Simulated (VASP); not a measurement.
Wanted: the native input for a VASP 6.6.1 run.

- Task: single point
- Functional: PBE
- Potentials or basis: VASP PAW PBE potentials, release 64 (Zn, S)
- Cutoff: 500 eV
- k mesh: 10 × 10 × 10
- Occupations: gaussian, width 0.01 eV
- Spin: no spin polarisation
- Dipole correction: no
- Further INCAR settings: ALGO = Normal; EDIFF = 1e-06; NBANDS = 16

The structure of ZnS lies in POSCAR:

```
ZnS
1.0
    0.0000000000      2.7351568570      2.7351568570
    2.7351568570      0.0000000000      2.7351568570
    2.7351568570      2.7351568570      0.0000000000
Zn S
1 1
Direct
    0.0000000000      0.0000000000      0.0000000000
    0.7500000000      0.7500000000      0.7500000000
```

The input as run:

INCAR

```
ALGO = Normal ; EDIFF = 1E-6
ENCUT = 500 ; GGA = PE
GGA_COMPAT = False ; ISIF = 2
ISMEAR = 0 ; LASPH = True
LCHARG = False ; LREAL = False
LWAVE = False ; NBANDS = 16
NELM = 120 ; PREC = Accurate
SIGMA = 0.01
```

KPOINTS

```
k-points
0
Gamma
  10 10 10
```

Potentials or basis: VASP PAW PBE potentials, release 64 (Zn, S).

The run is started by

```console
$ cat potpaw_PBE.64/Zn/POTCAR potpaw_PBE.64/S/POTCAR > POTCAR
$ mpirun -np 1 vasp_std > vasp.out
```

Results of the run:

```
Pressure               : -0.9 GPa
Band gap on the k mesh : 1.96 eV
```

Wall time 15 s on 1 thread of Intel(R) Xeon(R) Platinum 8488C (Sapphire Rapids), on a shared host, peak memory 0.17 GiB.
